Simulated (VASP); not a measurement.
MgO:

```xyz
2
Lattice="2.6546 0.0000 0.0000 0.0000 2.6546 0.0000 0.0000 0.0000 2.6546" Properties=species:S:1:pos:R:3 pbc="T T T"
Mg    0.0000    0.0000    0.0000
O     1.3273    1.3273    1.3273
```

- Program: VASP 6.6.1
- Task: relaxation of cell and atoms
- Functional: r2SCAN
- Potentials or basis: VASP PAW PBE potentials, release 64 (Mg_sv, O)
- Cutoff: 920 eV
- k mesh: 6 × 6 × 6
- Occupations: gaussian, width 0.1 eV
- Spin: no spin polarisation

At the start: pressure -4.9 GPa; volume 9.35 Å³/atom.

Q: How do energy, volume and symmetry change on relaxing?

A: Over 3 steps the energy falls by 4.4 meV/atom and the volume is 9.07 Å³/atom (-3.1 %); space group Pm-3m (No. 221, to 0.1 Å) before and after.

The path:
| step | energy change (eV) | largest force (eV/Å) | pressure (GPa) | volume (Å³) |
| --- | --- | --- | --- | --- |
| 1 | 0.0000 | 0.0000 | -4.89 | 18.71 |
| 2 | -0.0079 | 0.0000 | 1.65 | 17.95 |
| 3 | -0.0089 | 0.0000 | -0.03 | 18.13 |

Final structure:
```yaml
crystal:
  lattice:
    - [2.62713, 0.00000, 0.00000]
    - [0.00000, 2.62713, 0.00000]
    - [0.00000, 0.00000, 2.62713]
  atoms:
    - { symbol: Mg, position: [0.00000, 0.00000, 0.00000] }
    - { symbol: O, position: [0.50000, 0.50000, 0.50000] }
```

Caveat: the PAW data sets were made with another functional, which shifts forces and pressure a little.

Timing: the r2SCAN cell relaxation behind this (2 atoms in its input) took 1.9 min of wall time on one MPI rank of Intel Xeon 6975P-C (Granite Rapids). Command: `mpirun -np 1 vasp_std > vasp.out`. The host was shared, so the time is rough.
